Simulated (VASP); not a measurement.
A run of VASP 6.6.1:

The input INCAR:

```
SYSTEM = TePb
ALGO     = Normal         ! electronic algorithm
EDIFF    = 1E-6           ! SCF threshold, eV
ENCUT    = 500            ! plane-wave cutoff, eV
GGA      = PE             ! functional
GGA_COMPAT= .FALSE.      
ISIF     = 2              ! what is computed and relaxed
ISMEAR   = 0              ! smearing method
LASPH    = .TRUE.         ! aspherical terms in the spheres
LCHARG   = .FALSE.        ! write CHGCAR
LREAL    = .FALSE.        ! projectors in reciprocal space
LWAVE    = .FALSE.        ! write WAVECAR
NBANDS   = 17             ! bands
NELM     = 120            ! most SCF steps
PREC     = Accurate       ! precision mode
SIGMA    = 0.01           ! smearing width, eV
```

KPOINTS

```
k-points
0
G
  6 6 6
  0 0 0
```

File POSCAR:

```
TePb
1.0
    0.0000000000      3.2678555508      3.2678555508
    3.2678555508      0.0000000000      3.2678555508
    3.2678555508      3.2678555508      0.0000000000
Te Pb
1 1
Direct
    0.5000000000      0.5000000000      0.5000000000
    0.0000000000      0.0000000000      0.0000000000
```

Potentials or basis: VASP PAW PBE potentials, release 64 (Te, Pb_d).

Launch:

```bash
$ cat potpaw_PBE.64/Te/POTCAR potpaw_PBE.64/Pb_d/POTCAR > POTCAR
$ mpirun -np 1 vasp_std > vasp.out
```

Hardware: 1 thread of AMD EPYC 7R13 Processor (Zen 3), on a shared host.

Question: Estimate the wall time of this run.

Answer: It took 17 s on 1 thread of AMD EPYC 7R13 Processor (Zen 3) (shared host), peak memory 0.17 GiB. Counts: scf iterations 12, k points 16.
